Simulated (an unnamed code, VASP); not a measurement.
In3Se: VASP beside the unnamed code

```
In Se
1.0
     4.58785    0.00000    0.00000
     0.00000    4.58785    0.00000
     0.00000    0.00000    4.58785
In Se
3 1
Direct
  0.00000 0.50000 0.50000
  0.50000 0.00000 0.50000
  0.50000 0.50000 0.00000
  0.96147 0.03853 0.00000
```

Change from the starting cell: all Se atoms moved -0.250 Å, as atom 4 along Cartesian [1 -1 0].

Alike in both runs: task single point; functional PBEsol; dispersion D3(BJ); k mesh 10 × 10 × 10; occupations gaussian, width 0.15 eV; no spin polarisation.

|  | VASP | unnamed code |
| --- | --- | --- |
| version | VASP 6.6.1 | unnamed code |
| potentials or method | VASP PAW PBE potentials, release 64 (In_d, Se) | scalar-relativistic, plane waves, PAW |
| plane-wave cutoff (eV) | 500 | 420 |
| valence electrons in the cell | 45 | 55 |

```csv
,VASP,unnamed code,unnamed code less VASP
gap on the k mesh at the Fermi level (eV),none,none,-
pressure (GPa),0.4,0.4,0.00
"traceless stress, the component that is largest in VASP (GPa)",0.18,0.18,0.000
rms of the force components (eV/Å),0.112,0.110,-0.0020
```

VASP's potentials were made for PBE, not for PBEsol. Atom by atom the forces differ by 0.002 eV/Å (rms over components). A gap of «none» marks a metal or a gap that the smearing closes. VASP's potentials hold 45 valence electrons a cell and the unnamed code's 55, so a difference there can come from the potentials and not from the codes.

Time and hardware:

- unnamed code: 23 s of wall time on 1 thread of an Intel Xeon 6975P-C (Granite Rapids), started by `dft run input.yaml --threads 1 --pin off --max-ram 2560MiB --backend cpu --events-out ev --progress --plain --runs-dir out`.

Each time is that of a single run on a host shared with other jobs, which can slow it. A run may also have computed things that aren't shown. The unnamed code was a development build.
